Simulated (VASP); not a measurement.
# Bi2Te3 (P-1) in VASP: electric field gradients with PBEsol

Aim: the electric field gradients of Bi2Te3 with PBEsol.

Program: VASP 6.6.1. These are calculated values, not measurements. Logs are shortened: lines on timing, memory, paths and dates and some standing lists are left out, and cuts for length are marked.

## 1. The cell of the first run

The typed cell holds 5 atoms: a = 10.405 Å, b = 10.501 Å, c = 10.526 Å, α = 24.29°, β = 23.97°, γ = 24.22°.

## 2. Electric field gradients, PBEsol (equal xy, yz and zx shear strains of -2 %)

INCAR reads:

```
ALGO = Normal
EDIFF = 1E-8
ENCUT = 520
GGA = PS
ISIF = 2
ISMEAR = -1
KPAR = 4
LASPH = True
LCHARG = False
LEFG = True
LREAL = False
LWAVE = False
NBANDS = 32
NELM = 80
PREC = Accurate
SIGMA = 0.08
```

KPOINTS reads:

```
k-points
0
Gamma
  7 7 7
```

POSCAR reads:

```
Bi2Te3
1.0
    2.0786825638      1.1425427571     10.1310786998
   -2.3073185530      1.1864027683     10.1749387110
   -0.0763341108     -2.6339156254     10.1909925892
Bi Te
2 3
Direct
    0.4000000000      0.4000000000      0.4000000000
    0.6000000000      0.6000000000      0.6000000000
    0.0000000000      0.0000000000      0.0000000000
    0.2095000000      0.2095000000      0.2095000000
    0.7905000000      0.7905000000      0.7905000000
```

Potentials or basis: VASP PAW PBE potentials, release 64 (Bi_d, Te).

Started as:

```console
$ cat potpaw_PBE.64/Bi_d/POTCAR potpaw_PBE.64/Te/POTCAR > POTCAR
$ mpirun -np 4 vasp_std > vasp.out
```

OUTCAR:

```text
EDIFF = 1E-8
   ENCUT = 520
   GGA = PS
   ISIF = 2
   ISMEAR = -1
   LASPH = True
   LREAL = False
   NELM = 80
   PREC = Accurate

 ion  position               nearest neighbor table
   1  0.400  0.400  0.400-   5 3.05   5 3.08   5 3.10   3 3.22   3 3.25   3 3.27
   2  0.600  0.600  0.600-   4 3.05   4 3.08   4 3.10   3 3.22   3 3.25   3 3.27
   3  0.000  0.000  0.000-   2 3.22   1 3.22   2 3.25   1 3.25   2 3.27   1 3.27
   4  0.209  0.209  0.209-   2 3.05   2 3.08   2 3.10   5 3.60   5 3.64   5 3.67
   5  0.791  0.791  0.791-   1 3.05   1 3.08   1 3.10   4 3.60   4 3.64   4 3.67

  LATTYP: Found a triclinic cell.
 ALAT       =     4.3864396950
 B/A-ratio  =     1.0085784349
 C/A-ratio  =     2.3720947870
 COS(alpha) =     0.0094557751
 COS(beta)  =     0.1889226525
 COS(gamma) =     0.5128311706

  Lattice vectors:

 A1 = (  -4.3860011168,   0.0438600112,   0.0438600112)
 A2 = (  -2.2309844422,   3.8203183937,  -0.0160538782)
 A3 = (  -2.0786825638,  -1.1425427571, -10.1310786998)

Analysis of symmetry for initial positions (statically):
=====================================================================
 Subroutine PRICEL returns:
 Original cell was already a primitive cell.

 Routine SETGRP: Setting up the symmetry group for a
 triclinic supercell.

 Subroutine GETGRP returns: Found  2 space group operations
 (whereof  2 operations were pure point group operations)
 out of a pool of  2 trial point group operations.

The static configuration has the point symmetry S_2 .

Analysis of symmetry for dynamics (positions and initial velocities):
=====================================================================
 Subroutine PRICEL returns:
 Original cell was already a primitive cell.

 Routine SETGRP: Setting up the symmetry group for a
 triclinic supercell.

 Subroutine GETGRP returns: Found  2 space group operations
 (whereof  2 operations were pure point group operations)
 out of a pool of  2 trial point group operations.

The dynamic configuration has the point symmetry S_2 .

 Subroutine INISYM returns: Found  2 space group operations
 (whereof  2 operations are pure point group operations),
 and found     1 'primitive' translations

----------------------------------------------------------------------------------------

                                     Primitive cell

  volume of cell :     169.3062

  direct lattice vectors                    reciprocal lattice vectors
     2.078682564  1.142542757 10.131078700     0.229705380  0.134296130  0.036430115
    -2.307318553  1.186402768 10.174938711    -0.226382995  0.129689176  0.031823162
    -0.076334111 -2.633915625 10.190992589    -0.002328546 -0.262991466  0.030136900

  length of vectors
    10.405050734 10.500507045 10.526142141     0.268565012  0.262833134  0.264722810

  position of ions in fractional coordinates (direct lattice)
     0.400000000  0.400000000  0.400000000
     0.600000000  0.600000000  0.600000000
     0.000000000  0.000000000  0.000000000
     0.209500000  0.209500000  0.209500000
     0.790500000  0.790500000  0.790500000

  ion indices of the primitive-cell ions
   primitive index   ion index
                 1           1
                 2           2
                 3           3
                 4           4
                 5           5

----------------------------------------------------------------------------------------

 KPOINTS: k-points

Automatic generation of k-mesh.
 Grid dimensions read from file:
 generate k-points for:    7    7    7

 Generating k-lattice:

[... 48 lines left out ...]
   ions per type =               2   3
   NGX,Y,Z   is equivalent  to a cutoff of  12.78, 12.67, 12.63 a.u.
   NGXF,Y,Z  is equivalent  to a cutoff of  25.56, 25.33, 25.27 a.u.
 SYSTEM =  unknown system
   PREC   = accura    normal or accurate (medium, high low for compatibility)
   ISTART =      0    job   : 0-new  1-cont  2-samecut
   ICHARG =      2    charge: 1-file 2-atom 10-const
   ISPIN  =      1    spin polarized calculation?
   LNONCOLLINEAR =      F non collinear calculations
   LSORBIT =      F    spin-orbit coupling
   LASPH  =      T    aspherical Exc in radial PAW
   ENCUT  =  520.0 eV  38.22 Ry    6.18 a.u.  19.35 19.52 19.57*2*pi/ulx,y,z
   NELM   =     80;   NELMIN=  2; NELMDL= -5     # of ELM steps
   EDIFF  = 0.1E-07   stopping-criterion for ELM
   LREAL  =      F    real-space projection
   EDIFFG = 0.1E-06   stopping-criterion for IOM
   NSW    =      0    number of steps for IOM
   IBRION =     -1    ionic relax: 0-MD 1-quasi-New 2-CG
   NFREE  =      0    steps in history (QN), initial steepest desc. (CG)
   ISIF   =      2    stress and relaxation
   ISYM   =      2    0-nonsym 1-usesym 2-fastsym
   POTIM  = 0.5000    time-step for ionic-motion
   TEBEG  =    0.0;   TEEND  =   0.0 temperature during run
   PSTRESS=    0.0 pullay stress
   NELECT =      48.0000    total number of electrons
   NUPDOWN=      -1.0000    fix difference up-down
   EMIN   =  10.00;   EMAX   =-10.00  energy-range for DOS
   EFERMI =   0.00;   METHOD = LEGACY
   ISMEAR =    -1;   SIGMA  =   0.08  broadening in eV -4-tet -1-fermi 0-gaus
   EFERMI_NEDOS =   21; number of points for ismear=-14 and -15
   IALGO  =     38    algorithm
   IMIX   =      4    mixing-type and parameters
     AMIX     =   0.40;   BMIX     =  1.00
     AMIX_MAG =   1.60;   BMIX_MAG =  1.00
  volume/ion in A,a.u.               =      33.86       228.51
  Fermi-wavevector in a.u.,A,eV,Ry     =   1.075468  2.032340 15.736933  1.156632
  Thomas-Fermi vector in A             =   2.211326
   LORBIT       =      0    0 simple, 1 ext, 2 COOP (PROOUT), +10 PAW based schemes
   GGA     = PS    functional components
   LHFCALC =     F    Hartree Fock is set to
   AEXX    =    0.0000 exact exchange contribution
   IVDW    =     0    specifies the selected vdW correction
   LEPSILON=     F    determine dielectric tensor
   LRPA    =     F    only Hartree local field effects (RPA)
 non-spin polarized calculation
  energy-cutoff  :      520.00
  volume of cell :      169.31
 maximum number of plane-waves:      4585
 NGX is ok and might be reduce to    80

 number of electron      48.0000004 magnetization

 Free energy of the ion-electron system (eV)
  ---------------------------------------------------
  ext. energy  EPLUGINS =         0.00000000
  ---------------------------------------------------
  free energy    TOTEN  =       -20.27514823 eV

  energy without entropy =      -20.27318869  energy(sigma->0) =      -20.27416846

 E-fermi :   6.1888     XC(G=0):  -9.4934

 val. band max:        6.0713157879   @ k =   0.0000   0.0000   0.0000
 cond. band min:       6.2804011307   @ k =   0.0000   0.0000   0.0000
 fundamental gap:      0.2090853428
 Fermi energy:         6.1888318248

 k-point     1 :       0.0000    0.0000    0.0000
  band No.  band energies     occupation
      1     -17.0470      2.00000
      2     -17.0457      2.00000
      3     -17.0450      2.00000
      4     -17.0437      2.00000
      5     -17.0367      2.00000
      6     -17.0357      2.00000
[... 829 lines left out ...]
     31      10.9984      0.00000
     32      11.4893      0.00000

 [... further k-points ...]

------------------------ aborting loop because EDIFF is reached ----------------------------------------

  FORCE on cell =-STRESS in cart. coord.  units (eV):
  Direction    XX          YY          ZZ          XY          YZ          ZX
  --------------------------------------------------------------------------------------
  -------------------------------------------------------------------------------------
  Total       -1.0552462      0.1201635     -0.7880301      0.1193323      1.1536819      0.5401302
  in kB       -9.9859975      1.1371306     -7.4572798      1.1292640     10.9175130      5.1113555
  external PRESSURE =      -5.4353822 kB  Pullay stress =       0.0000000 kB

 VOLUME and BASIS-vectors are now :
 -----------------------------------------------------------------------------
  energy-cutoff  :      520.00
  volume of cell :      169.31
      direct lattice vectors                 reciprocal lattice vectors
     2.078682564  1.142542757 10.131078700     0.229705380  0.134296130  0.036430115
    -2.307318553  1.186402768 10.174938711    -0.226382995  0.129689176  0.031823162
    -0.076334111 -2.633915625 10.190992589    -0.002328546 -0.262991466  0.030136900

 POSITION                                       TOTAL-FORCE (eV/Angst)
 -----------------------------------------------------------------------------------
     -0.12199     -0.12199     12.19880        -0.026549     -0.053324      0.036951
     -0.18298     -0.18298     18.29821         0.026549      0.053324     -0.036951
      0.00000      0.00000      0.00000         0.000000      0.000000      0.000000
     -0.06389     -0.06389      6.38912        -0.064694     -0.134014      0.094823
     -0.24108     -0.24108     24.10789         0.064694      0.134014     -0.094823
 -----------------------------------------------------------------------------------
    total drift:                               -0.000000     -0.000000     -0.000000

  FREE ENERGIE OF THE ION-ELECTRON SYSTEM (eV)
  ---------------------------------------------------
  free  energy   TOTEN  =       -20.2751482302 eV

  energy  without entropy=      -20.2731886852  energy(sigma->0) =      -20.27416846

 Electric field gradients (V/A^2)
---------------------------------------------------------------------
 ion       V_xx      V_yy      V_zz      V_xy      V_xz      V_yz
---------------------------------------------------------------------
   1       7.893   -34.141    26.248    -0.765   -17.342   -36.031
   2       7.893   -34.141    26.248    -0.765   -17.342   -36.031
   3     -45.640   -46.821    92.461   -13.568   -10.703   -12.395
   4      -3.740    -8.143    11.882    -9.792   -12.500   -14.291
   5      -3.740    -8.143    11.882    -9.792   -12.500   -14.291
---------------------------------------------------------------------

 Electric field gradients after diagonalization (V/A^2)
 (convention: |V_zz| > |V_xx| > |V_yy|)
----------------------------------------------------------------------
 ion       V_xx      V_yy      V_zz     asymmetry (V_yy - V_xx)/ V_zz
----------------------------------------------------------------------
   1      48.929     3.149   -52.077       0.879
   2      48.929     3.149   -52.077       0.879
   3     -61.549   -32.655    94.204       0.307
   4      21.518     4.068   -25.586       0.682
   5      21.518     4.068   -25.586       0.682
----------------------------------------------------------------------

           NMR quadrupolar parameters

 Cq : quadrupolar parameter    Cq=e*Q*V_zz/h
 eta: asymmetry parameters     (V_yy - V_xx)/ V_zz
 Q  : nuclear electric quadrupole moment in mb (millibarn)
----------------------------------------------------------------------
 ion       Cq(MHz)       eta       Q (mb)
----------------------------------------------------------------------
   1      -0.126       0.879       1.000
   2      -0.126       0.879       1.000
   3       0.228       0.307       1.000
   4      -0.062       0.682       1.000
   5      -0.062       0.682       1.000
----------------------------------------------------------------------
```

Run time: 39 min. Hardware: 4 MPI ranks of Oxide Virtual Turin-like, shared host; peak memory 1.5 GiB.

What came out:

```
Free energy                             : -20.2751 eV
Pressure                                : -0.5 GPa
Largest force                           : 0.176 eV/Å
Band gap on the k mesh                  : 0.21 eV
Largest electric field gradient by atom : Bi -52.1; Te +94.2, -25.6 (each value once) V/Å²
```

Forces in eV/Å, atoms in the order of the input:
```
Bi  -0.027 -0.053  0.037
Bi   0.027  0.053 -0.037
Te   0.000  0.000  0.000
Te  -0.065 -0.134  0.095
Te   0.065  0.134 -0.095
```

Levels at points of the mesh, in eV from the valence-band top:
| k point | band 21 | band 22 | band 23 | band 24 | band 25 | band 26 | band 27 | band 28 |
| --- | --- | --- | --- | --- | --- | --- | --- | --- |
| (0.00, 0.00, 0.00) | -1.58 | -0.89 | -0.82 | 0.00 | 0.21 | 0.60 | 0.69 | 1.89 |

Electric field gradients, principal values (V/Å²):
```csv
atom,least,middle,greatest (by size)
1 Bi,3.149,48.929,-52.077
2 Bi,3.149,48.929,-52.077
3 Te,-32.655,-61.549,94.204
4 Te,4.068,21.518,-25.586
5 Te,4.068,21.518,-25.586
```

Caveat: the cell differs from its parent crystal (equal xy, yz and zx shear strains of -2 %); without QUAD_EFG the Cq values of the log hold for a quadrupole moment of 1 mb, not for the nuclei; the PAW data sets were made with another functional, which shifts forces and pressure a little; spin-orbit coupling is left out, which moves the levels of the heavy elements.
